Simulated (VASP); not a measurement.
Here is a VASP 6.6.1 calculation.

Contents of INCAR:

```
SYSTEM = Hf
PREC     = Accurate       ! precision mode
ENCUT    = 500            ! plane-wave cutoff, eV
EDIFF    = 1E-6           ! SCF threshold, eV
ISMEAR   = 0              ! smearing method
SIGMA    = 0.1            ! smearing width, eV
LREAL    = .FALSE.        ! projectors in reciprocal space
LASPH    = .TRUE.         ! aspherical terms in the spheres
NELM     = 120            ! most SCF steps
ALGO     = Normal         ! electronic algorithm
ISIF     = 2              ! what is computed and relaxed
LWAVE    = .FALSE.        ! write WAVECAR
LCHARG   = .FALSE.        ! write CHGCAR
NBANDS   = 11             ! bands
GGA_COMPAT= .FALSE.
```

The input KPOINTS:

```
regular mesh
0
G
  16 16 16
  0 0 0
```

File POSCAR:

```
Hf
1.0
    0.0000000000      2.1801834555      2.1801834555
    2.1801834555      0.0000000000      2.1801834555
    2.1801834555      2.1801834555      0.0000000000
Hf
1
Direct
    0.0000000000      0.0000000000      0.0000000000
```

Potentials or basis: VASP PAW LDA potentials, release 64 (Hf_pv).

Command:

```bash
$ cat potpaw_LDA.64/Hf_pv/POTCAR > POTCAR
$ mpirun -np 1 vasp_std > vasp.out
```

Estimate the band gap on the k mesh.

zero (bands 5 and 6 overlap by 1.78 eV).

What does it give for the pressure?

0.0 GPa.

Caveat: spin-orbit coupling is left out, which moves the levels of the heavy elements.

Timing: the LDA single point behind this took 15 s on one MPI rank of Intel Xeon 8481C. The host was shared with other jobs.
